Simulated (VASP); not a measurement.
Write the native input for VASP 6.6.1 that does the following.

* Task: single point
* Functional: PBE
* Potentials or basis: VASP PAW PBE potentials, release 64 (Zn, Cd, S)
* Cutoff: 500 eV
* k mesh: 6 × 6 × 1
* Occupations: gaussian, width 0.1 eV
* Spin: no spin polarisation
* Dipole correction: no
* Further INCAR settings: ALGO = Normal; EDIFF = 1e-06; NBANDS = 66

The structure of ZnCd5S6 lies in POSCAR:

```
ZnCd5S6
1.0
    4.1291501000      0.0000000000      0.0000000000
   -2.0645750000      3.5759489000      0.0000000000
    0.0000000000      0.0000000000     20.3362000000
Zn Cd S
1 5 6
Direct
    0.3333333000      0.6666667000      0.6665370000
    0.0000000000      0.0000000000      0.9958380000
    0.6666667000      0.3333333000      0.8253410000
    0.0000000000      0.0000000000      0.5068730000
    0.6666667000      0.3333333000      0.3365020000
    0.3333333000      0.6666667000      0.1661680000
    0.0000000000      0.0000000000      0.8701600000
    0.6666667000      0.3333333000      0.6991720000
    0.3333333000      0.6666667000      0.5509400000
    0.0000000000      0.0000000000      0.3811640000
    0.6666667000      0.3333333000      0.2108230000
    0.3333333000      0.6666667000      0.0404810000
```

These files were run (other wordings do the same):

INCAR

```
  ALGO = Normal
  EDIFF = 1E-6
  ENCUT = 500
  GGA = PE
  GGA_COMPAT = False
  ISIF = 2
  ISMEAR = 0
  LASPH = True
  LCHARG = False
  LREAL = False
  LWAVE = False
  NBANDS = 66
  NELM = 120
  PREC = Accurate
  SIGMA = 0.1
```

KPOINTS

```
k-points
0
Gamma
  6 6 1
```

Potentials or basis: VASP PAW PBE potentials, release 64 (Zn, Cd, S).

Command:

```bash
$ cat potpaw_PBE.64/Zn/POTCAR potpaw_PBE.64/Cd/POTCAR potpaw_PBE.64/S/POTCAR > POTCAR
$ mpirun -np 1 vasp_std > vasp.out
```

Results of the run:

```
Pressure               : 0.3 GPa
Largest force          : 0.023 eV/Å
Band gap on the k mesh : 1.09 eV
```

Run time: 3.2 min on 1 thread of Intel(R) Xeon(R) Processor (Emerald Rapids), on a shared host, peak memory 0.39 GiB.
